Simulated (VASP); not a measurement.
# Zr3Ag (Pmm2) in VASP: single point with LDA

Aim: the single point of Zr3Ag with LDA.

Program: VASP 6.6.1. These are calculated values, not measurements. Logs are shortened: lines on timing, memory, paths and dates and some standing lists are left out, and cuts for length are marked.

### Step 1. The cell of the first run

The structure is orthorhombic, space group Pmm2 (No. 25). The conventional cell has a = 4.416 Å, b = 4.416 Å, c = 4.416 Å, α = 90.00°, β = 90.00°, γ = 90.00°. Within 4.0 Å of Zr (site symmetry mm2) lie 8 Zr at 3.02 to 3.23 Å and 4 Ag at 3.02 to 3.23 Å. Within 4.0 Å of Zr (site symmetry mm2) lie 8 Zr at 3.02 to 3.23 Å and 4 Ag at 3.12 Å. Zr (site symmetry mm2) has 8 Zr at 3.12 to 3.13 Å and 4 Ag at 3.12 Å within 4.1 Å. Within 4.0 Å of Ag (site symmetry mm2) lie 12 Zr at 3.02 to 3.23 Å.

### Step 2. Single point, LDA

Contents of INCAR:

```
SYSTEM = Zr3Ag
  PREC = Accurate
  ENCUT = 500
  EDIFF = 1E-6
  ISMEAR = 0
  SIGMA = 0.05
  LREAL = .FALSE.
  LASPH = .TRUE.
  NELM = 120
  ALGO = Normal
  ISIF = 2
  LWAVE = .FALSE.
  LCHARG = .FALSE.
  NBANDS = 32
  GGA_COMPAT = .FALSE.
```

Contents of KPOINTS:

```
Automatic mesh
0
G
  8 8 8
  0 0 0
```

Contents of POSCAR:

```
Zr3Ag
1.0
    4.4164950000      0.0000000000      0.0000000000
    0.0000000000      4.4164950000      0.0000000000
    0.0000000000      0.0000000000      4.4164950000
Zr Ag
3 1
Direct
    0.5339635842      0.5000000000      0.0000000000
    0.0000000000      0.5000000000      0.5000000000
    0.5000000000      0.0000000000      0.5000000000
    0.0000000000      0.0000000000      0.0000000000
```

Potentials or basis: VASP PAW LDA potentials, release 64 (Zr_sv, Ag).

Started as:

```bash
cat potpaw_LDA.64/Zr_sv/POTCAR potpaw_LDA.64/Ag/POTCAR > POTCAR
mpirun -np 1 vasp_std > vasp.out
```

OUTCAR:

```text
SYSTEM = Zr3Ag
   PREC = Accurate
   ENCUT = 500
   EDIFF = 1E-6
   ISMEAR = 0
   LREAL = .FALSE.
   LASPH = .TRUE.
   NELM = 120
   ISIF = 2

 ion  position               nearest neighbor table
   1  0.534  0.500  0.000-   2 3.02   4 3.02   2 3.02   4 3.02   3 3.13   3 3.13   3 3.13   3 3.13
                             2 3.23   4 3.23   2 3.23   4 3.23
   2  0.000  0.500  0.500-   1 3.02   1 3.02   4 3.12   3 3.12   4 3.12   3 3.12   4 3.12   4 3.12
                             3 3.12   3 3.12   1 3.23   1 3.23
   3  0.500  0.000  0.500-   2 3.12   4 3.12   4 3.12   2 3.12   2 3.12   4 3.12   4 3.12   2 3.12
                             1 3.13   1 3.13   1 3.13   1 3.13
   4  0.000  0.000  0.000-   1 3.02   1 3.02   3 3.12   2 3.12   3 3.12   2 3.12   2 3.12   2 3.12
                             3 3.12   3 3.12   1 3.23   1 3.23

  LATTYP: Found a simple cubic cell.
 ALAT       =     4.4164950000

  Lattice vectors:

 A1 = (   4.4164950000,   0.0000000000,   0.0000000000)
 A2 = (   0.0000000000,   4.4164950000,   0.0000000000)
 A3 = (   0.0000000000,   0.0000000000,   4.4164950000)

Analysis of symmetry for initial positions (statically):
=====================================================================
 Subroutine PRICEL returns:
 Original cell was already a primitive cell.

 Routine SETGRP: Setting up the symmetry group for a
 simple cubic supercell.

 Subroutine GETGRP returns: Found  4 space group operations
 (whereof  4 operations were pure point group operations)
 out of a pool of 48 trial point group operations.

The static configuration has the point symmetry C_2v.

Analysis of symmetry for dynamics (positions and initial velocities):
=====================================================================
 Subroutine PRICEL returns:
 Original cell was already a primitive cell.

 Routine SETGRP: Setting up the symmetry group for a
 simple cubic supercell.

 Subroutine GETGRP returns: Found  4 space group operations
 (whereof  4 operations were pure point group operations)
 out of a pool of 48 trial point group operations.

The dynamic configuration has the point symmetry C_2v.

 Subroutine INISYM returns: Found  4 space group operations
 (whereof  4 operations are pure point group operations),
 and found     1 'primitive' translations

----------------------------------------------------------------------------------------

                                     Primitive cell

  volume of cell :      86.1456

  direct lattice vectors                    reciprocal lattice vectors
     4.416495000  0.000000000  0.000000000     0.226423895  0.000000000  0.000000000
     0.000000000  4.416495000  0.000000000     0.000000000  0.226423895  0.000000000
     0.000000000  0.000000000  4.416495000     0.000000000  0.000000000  0.226423895

  length of vectors
     4.416495000  4.416495000  4.416495000     0.226423895  0.226423895  0.226423895

  position of ions in fractional coordinates (direct lattice)
     0.533963584  0.500000000  0.000000000
     0.000000000  0.500000000  0.500000000
     0.500000000  0.000000000  0.500000000
     0.000000000  0.000000000  0.000000000

  ion indices of the primitive-cell ions
   primitive index   ion index
                 1           1
                 2           2
                 3           3
                 4           4

----------------------------------------------------------------------------------------

 KPOINTS: Automatic mesh

Automatic generation of k-mesh.
 Grid dimensions read from file:
 generate k-points for:    8    8    8

 Generating k-lattice:

  Cartesian coordinates                     Fractional coordinates (reciprocal lattice)
     0.028302987  0.000000000  0.000000000     0.125000000  0.000000000  0.000000000
     0.000000000  0.028302987  0.000000000     0.000000000  0.125000000  0.000000000
     0.000000000  0.000000000  0.028302987     0.000000000  0.000000000  0.125000000

  Length of vectors
     0.028302987  0.028302987  0.028302987

  Shift w.r.t. Gamma in fractional coordinates (k-lattice)
     0.000000000  0.000000000  0.000000000

 Subroutine IBZKPT returns following result:
 ===========================================

 Found    125 irreducible k-points:

 Following reciprocal coordinates:
            Coordinates               Weight
  0.000000  0.000000  0.000000      1.000000
  0.125000  0.000000  0.000000      2.000000
  0.000000  0.125000  0.000000      2.000000
  0.000000  0.000000  0.125000      2.000000
  0.250000  0.000000  0.000000      2.000000
  0.000000  0.250000  0.000000      2.000000
[... 16 lines left out ...]
  0.375000  0.125000  0.000000      4.000000
  0.000000  0.375000  0.125000      4.000000
 [... further k-points ...]
   k-points           NKPTS =    125   k-points in BZ     NKDIM =    125   number of bands    NBANDS=     32
   number of dos      NEDOS =    301   number of ions     NIONS =      4
   total plane-waves  NPLWV =  32768
   dimension x,y,z NGX =    32 NGY =   32 NGZ =   32
   dimension x,y,z NGXF=    64 NGYF=   64 NGZF=   64
   ions per type =               3   1
   NGX,Y,Z   is equivalent  to a cutoff of  12.05, 12.05, 12.05 a.u.
   NGXF,Y,Z  is equivalent  to a cutoff of  24.09, 24.09, 24.09 a.u.
 SYSTEM =  Zr3Ag
   PREC   = accura    normal or accurate (medium, high low for compatibility)
   ISTART =      0    job   : 0-new  1-cont  2-samecut
   ICHARG =      2    charge: 1-file 2-atom 10-const
   ISPIN  =      1    spin polarized calculation?
   LNONCOLLINEAR =      F non collinear calculations
   LSORBIT =      F    spin-orbit coupling
   LASPH  =      T    aspherical Exc in radial PAW
   ENCUT  =  500.0 eV  36.75 Ry    6.06 a.u.   8.05  8.05  8.05*2*pi/ulx,y,z
   NELM   =    120;   NELMIN=  2; NELMDL= -5     # of ELM steps
   EDIFF  = 0.1E-05   stopping-criterion for ELM
   LREAL  =      F    real-space projection
   EDIFFG = 0.1E-04   stopping-criterion for IOM
   NSW    =      0    number of steps for IOM
   IBRION =     -1    ionic relax: 0-MD 1-quasi-New 2-CG
   NFREE  =      0    steps in history (QN), initial steepest desc. (CG)
   ISIF   =      2    stress and relaxation
   ISYM   =      2    0-nonsym 1-usesym 2-fastsym
   POTIM  = 0.5000    time-step for ionic-motion
   TEBEG  =    0.0;   TEEND  =   0.0 temperature during run
   PSTRESS=    0.0 pullay stress
   NELECT =      47.0000    total number of electrons
   NUPDOWN=      -1.0000    fix difference up-down
   EMIN   =  10.00;   EMAX   =-10.00  energy-range for DOS
   EFERMI =   0.00;   METHOD = LEGACY
   ISMEAR =     0;   SIGMA  =   0.05  broadening in eV -4-tet -1-fermi 0-gaus
   EFERMI_NEDOS =   21; number of points for ismear=-14 and -15
   IALGO  =     38    algorithm
   IMIX   =      4    mixing-type and parameters
     AMIX     =   0.40;   BMIX     =  1.00
     AMIX_MAG =   1.60;   BMIX_MAG =  1.00
  volume/ion in A,a.u.               =      21.54       145.33
  Fermi-wavevector in a.u.,A,eV,Ry     =   1.337713  2.527912 24.347310  1.789477
  Thomas-Fermi vector in A             =   2.466240
   LORBIT       =      0    0 simple, 1 ext, 2 COOP (PROOUT), +10 PAW based schemes
   GGA     = CA    functional components
   LHFCALC =     F    Hartree Fock is set to
   AEXX    =    0.0000 exact exchange contribution
   IVDW    =     0    specifies the selected vdW correction
   LEPSILON=     F    determine dielectric tensor
   LRPA    =     F    only Hartree local field effects (RPA)
 non-spin polarized calculation
 Gauss-broadening in eV      SIGMA  =   0.05
  energy-cutoff  :      500.00
  volume of cell :       86.15
 maximum number of plane-waves:      2272
   NGX = 17   NGY = 17   NGZ = 17

 number of electron      47.0000012 magnetization

 Free energy of the ion-electron system (eV)
  ---------------------------------------------------
  ext. energy  EPLUGINS =         0.00000000
  ---------------------------------------------------
  free energy    TOTEN  =       -31.53994345 eV

  energy without entropy =      -31.53182611  energy(sigma->0) =      -31.53588478

 E-fermi :   8.5792     XC(G=0): -11.5823

 val. band max:        8.5702659076   @ k =  -0.2500   0.3750   0.5000
 cond. band min:       8.5799704918   @ k =   0.2500   0.3750   0.3750
 fundamental gap:      0.0097045842
 Fermi energy:         8.5792278396

 k-point     1 :       0.0000    0.0000    0.0000
  band No.  band energies     occupation
      1     -39.7687      2.00000
      2     -39.5795      2.00000
      3     -39.5618      2.00000
      4     -18.2831      2.00000
      5     -18.2722      2.00000
      6     -18.2692      2.00000
[... 24 lines left out ...]
     31      13.0168      0.00000
     32      13.1174      0.00000

 k-point     2 :       0.1250    0.0000    0.0000
  band No.  band energies     occupation
      1     -39.7623      2.00000
      2     -39.5839      2.00000
      3     -39.5638      2.00000
      4     -18.2666      2.00000
      5     -18.2519      2.00000
      6     -18.2466      2.00000
[... 24 lines left out ...]
     31      12.7096      0.00000
     32      13.0888      0.00000

 k-point     3 :       0.0000    0.1250    0.0000
  band No.  band energies     occupation
      1     -39.7621      2.00000
      2     -39.5861      2.00000
      3     -39.5618      2.00000
      4     -18.2665      2.00000
      5     -18.2573      2.00000
      6     -18.2412      2.00000
[... 24 lines left out ...]
     31      12.7321      0.00000
     32      13.0956      0.00000

 k-point     4 :       0.0000    0.0000    0.1250
  band No.  band energies     occupation
      1     -39.7621      2.00000
      2     -39.5809      2.00000
      3     -39.5669      2.00000
      4     -18.2684      2.00000
      5     -18.2523      2.00000
      6     -18.2465      2.00000
[... 24 lines left out ...]
     31      12.7633      0.00000
     32      13.0800      0.00000

 k-point     5 :       0.2500    0.0000    0.0000
  band No.  band energies     occupation
      1     -39.7446      2.00000
      2     -39.5993      2.00000
      3     -39.5659      2.00000
      4     -18.2220      2.00000
      5     -18.2050      2.00000
      6     -18.1728      2.00000
[... 584 lines left out ...]
     31      12.4138      0.00000
     32      12.7799      0.00000

 k-point    22 :       0.0000    0.1250    0.2500
  band No.  band energies     occupation
      1     -39.7381      2.00000
      2     -39.5952      2.00000
      3     -39.5764      2.00000
      4     -18.2472      2.00000
      5     -18.1969      2.00000
      6     -18.1197      2.00000
[... 24 lines left out ...]
     31      12.4993      0.00000
     32      12.7824      0.00000

 k-point    23 :       0.3750    0.1250    0.0000
  band No.  band energies     occupation
      1     -39.7159      2.00000
      2     -39.6230      2.00000
      3     -39.5707      2.00000
      4     -18.1794      2.00000
      5     -18.1491      2.00000
      6     -18.0312      2.00000
[... 24 lines left out ...]
     31      11.7504      0.00000
     32      12.2160      0.00000

 k-point    24 :       0.0000    0.3750    0.1250
  band No.  band energies     occupation
      1     -39.7127      2.00000
      2     -39.6303      2.00000
      3     -39.5666      2.00000
      4     -18.1914      2.00000
      5     -18.1344      2.00000
      6     -18.0338      2.00000
[... 24 lines left out ...]
     31      11.7834      0.00000
     32      12.2628      0.00000

 [... further k-points ...]
[... 5 lines left out ...]
  --------------------------------------------------------------------------------------
  -------------------------------------------------------------------------------------
  Total       -4.1458739     -4.1069204     -4.0796102      0.0000000      0.0000000      0.0000000
  in kB      -77.1069360    -76.3824604    -75.8745322      0.0000000      0.0000000      0.0000000
  external PRESSURE =     -76.4546429 kB  Pullay stress =       0.0000000 kB

 VOLUME and BASIS-vectors are now :
 -----------------------------------------------------------------------------
  energy-cutoff  :      500.00
  volume of cell :       86.15
      direct lattice vectors                 reciprocal lattice vectors
     4.416495000  0.000000000  0.000000000     0.226423895  0.000000000  0.000000000
     0.000000000  4.416495000  0.000000000     0.000000000  0.226423895  0.000000000
     0.000000000  0.000000000  4.416495000     0.000000000  0.000000000  0.226423895

 POSITION                                       TOTAL-FORCE (eV/Angst)
 -----------------------------------------------------------------------------------
      2.35825      2.20825      0.00000        -0.569905      0.000000      0.000000
      0.00000      2.20825      2.20825         0.466360      0.000000      0.000000
      2.20825      0.00000      2.20825        -0.124675      0.000000      0.000000
      0.00000      0.00000      0.00000         0.228220      0.000000      0.000000
 -----------------------------------------------------------------------------------
    total drift:                                0.000142     -0.000000      0.000000

  FREE ENERGIE OF THE ION-ELECTRON SYSTEM (eV)
  ---------------------------------------------------
  free  energy   TOTEN  =       -31.5399434527 eV

  energy  without entropy=      -31.5318261136  energy(sigma->0) =      -31.53588478
```

It took 5.6 min on 1 thread of Intel Xeon 8259CL, shared host; peak memory 0.37 GiB.

What came out:

| Property | Result |
| --- | --- |
| Free energy | -31.5399 eV |
| Pressure | -7.6 GPa |
| Largest force | 0.570 eV/Å |

Forces in eV/Å, atoms in the order of the input:
```
Zr  -0.570  0.000  0.000
Zr   0.466  0.000  0.000
Zr  -0.125  0.000  0.000
Ag   0.228  0.000  0.000
```

Stress tensor (GPa, compression positive):
```
-7.71  0.00  0.00
 0.00 -7.64  0.00
 0.00  0.00 -7.59
```
